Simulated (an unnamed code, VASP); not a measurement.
B18N19: VASP beside the unnamed code

```
B N
1.0
     7.49472    0.00000    0.00000
    -3.74736    6.49062    0.00000
     0.00000    0.00000    6.63570
B N
18 19
Direct
  0.11578 0.22501 0.21516
  0.22322 0.12026 0.75730
  0.11598 0.55815 0.23650
  0.22303 0.45339 0.77451
  0.11566 0.89095 0.21353
  0.22323 0.78574 0.77122
  0.44986 0.22515 0.21400
  0.55735 0.11998 0.77183
  0.44917 0.55814 0.23480
  0.55744 0.45336 0.77243
  0.44921 0.89158 0.23408
  0.55685 0.78644 0.75999
  0.78259 0.22489 0.23601
  0.88981 0.12016 0.77431
  0.78245 0.55822 0.23635
  0.89011 0.45304 0.76954
  0.78255 0.89158 0.23414
  0.88973 0.78568 0.77160
  0.11021 0.23287 0.79160
  0.22721 0.11351 0.18321
  0.11215 0.56407 0.76886
  0.22711 0.44684 0.23207
  0.11054 0.89370 0.78493
  0.22711 0.78077 0.23101
  0.44944 0.23257 0.78667
  0.56011 0.11374 0.23069
  0.44549 0.56394 0.76390
  0.55998 0.44682 0.23173
  0.44564 0.89769 0.76245
  0.56033 0.78045 0.24124
  0.77898 0.23086 0.76894
  0.89382 0.11369 0.23097
  0.77907 0.56401 0.76803
  0.89364 0.44710 0.23888
  0.77933 0.89779 0.76353
  0.89391 0.78080 0.23103
  0.22027 0.12108 0.51493
```

Alike in both runs: functional PBEsol; k mesh 2 × 2 × 2; occupations fermi-dirac, width 0.02 eV; collinear spin.

The unnamed code relaxed the structure, and its values are those at the end. VASP's run is a single point on that final structure, the one shown.

```csv
,VASP,unnamed code
version,VASP 6.6.1,unnamed code
potentials or method,"VASP PAW PBE potentials, release 64 (B, N)","scalar-relativistic, plane waves, PAW"
plane-wave cutoff (eV),520,420
valence electrons in the cell,149,149
```

|  | VASP | unnamed code | unnamed code less VASP |
| --- | --- | --- | --- |
| rms of the force components (eV/Å) | 0.023 | 0.024 | +0.0004 |
| net moment per atom (μB) | 0.08 | 0.08 | 0.000 |
| size of the moment on the site where the two differ most (μB) | 1.45 | 1.28 | -0.167 |

VASP's potentials were made for PBE, not for PBEsol, and the unnamed code warns of the same on its side. Site moments also hang on the region over which each program counts them.

The k mesh is coarse, so the values compare programs but aren't converged.

Run times:

|  | VASP | unnamed code |
| --- | --- | --- |
| wall time | not given | 291 s |
| run on | 1 core | 2 threads |
| processor | Intel Xeon 6975P-C (Granite Rapids) | Arm Neoverse V1 |
| launch command | `mpirun -np 1 vasp_std > vasp.out` | `dft run input.yaml --threads 2 --pin off --max-ram 5120MiB --backend cpu --events-out ev --progress --plain --runs-dir out` |

Each run was timed once on a host shared with other jobs, which can slow it. The unnamed code's time covers its whole relaxation, of 14 steps. The unnamed code was a development build. These times show the scale of the cost.
